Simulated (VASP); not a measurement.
Wanted: the native input for a VASP 6.6.1 run.

- Task: single point
- Functional: r2SCAN
- Potentials or basis: VASP PAW PBE potentials, release 64 (Hg, Te)
- Cutoff: 550 eV
- k mesh: 4 × 4 × 4
- Occupations: gaussian, width 0.5 eV
- Spin: no spin polarisation
- Dipole correction: no
- Further INCAR settings: ALGO = Normal; EDIFF = 1e-06; NBANDS = 16

HgTe:

```
Hg Te
1.0
     3.79034    0.00000    0.00000
     0.00000    3.79034    0.00000
     0.00000    0.00000    3.79034
Hg Te
1 1
Direct
  0.00000 0.00000 0.00000
  0.50000 0.50000 0.50000
```

The input as run:

POSCAR

```
HgTe
1.0
    3.7903382949      0.0000000000      0.0000000000
    0.0000000000      3.7903382949      0.0000000000
    0.0000000000      0.0000000000      3.7903382949
Hg Te
1 1
Direct
    0.0000000000      0.0000000000      0.0000000000
    0.5000000000      0.5000000000      0.5000000000
```

INCAR.step1

```
ALGO     = Normal         # electronic algorithm
EDIFF    = 1E-5           # SCF threshold, eV
ENCUT    = 550            # plane-wave cutoff, eV
GGA      = PE             # functional
GGA_COMPAT= F            
ISMEAR   = 0              # smearing method
LASPH    = T              # aspherical terms in the spheres
LCHARG   = F              # write CHGCAR
LREAL    = F              # projectors in reciprocal space
LWAVE    = T              # write WAVECAR
NBANDS   = 16             # bands
NELM     = 120            # most SCF steps
PREC     = Accurate       # precision mode
SIGMA    = 0.5            # smearing width, eV
```

INCAR.step2

```
ALGO     = Normal         # electronic algorithm
EDIFF    = 1E-6           # SCF threshold, eV
ENCUT    = 550            # plane-wave cutoff, eV
GGA_COMPAT= F            
ISIF     = 2              # what is computed and relaxed
ISMEAR   = 0              # smearing method
ISTART   = 1            
LASPH    = T              # aspherical terms in the spheres
LCHARG   = F              # write CHGCAR
LMIXTAU  = T            
LREAL    = F              # projectors in reciprocal space
LWAVE    = F              # write WAVECAR
METAGGA  = R2SCAN         # meta-GGA
NBANDS   = 16             # bands
NELM     = 120            # most SCF steps
PREC     = Accurate       # precision mode
SIGMA    = 0.5            # smearing width, eV
```

KPOINTS

```
k-points
0
Gamma
  4 4 4
```

Potentials or basis: VASP PAW PBE potentials, release 64 (Hg, Te).

Run with:

```console
$ cat potpaw_PBE.64/Hg/POTCAR potpaw_PBE.64/Te/POTCAR > POTCAR
$ cp INCAR.step1 INCAR
$ mpirun -np 1 vasp_std > vasp.out
$ cp INCAR.step2 INCAR
$ mpirun -np 1 vasp_std > vasp.out
```

Results of the run:

```json
{
 "Pressure": "0.8 GPa",
 "Band gap on the k mesh": "zero (bands 9 and 10 overlap by 1.64 eV)"
}
```

Caveat: the k points lie up to 0.41 Å⁻¹ apart, too coarse for converged energies and pressures of a metal; so wide a smearing shifts energies and pressures; the structure was generated, so it needn't be the stable form of HgTe; the PAW data sets were made with another functional, which shifts forces and pressure a little; spin-orbit coupling is left out, which moves the levels of the heavy elements.

It took 47 s on 1 thread of Intel Xeon 8481C (shared host), peak memory 0.17 GiB.
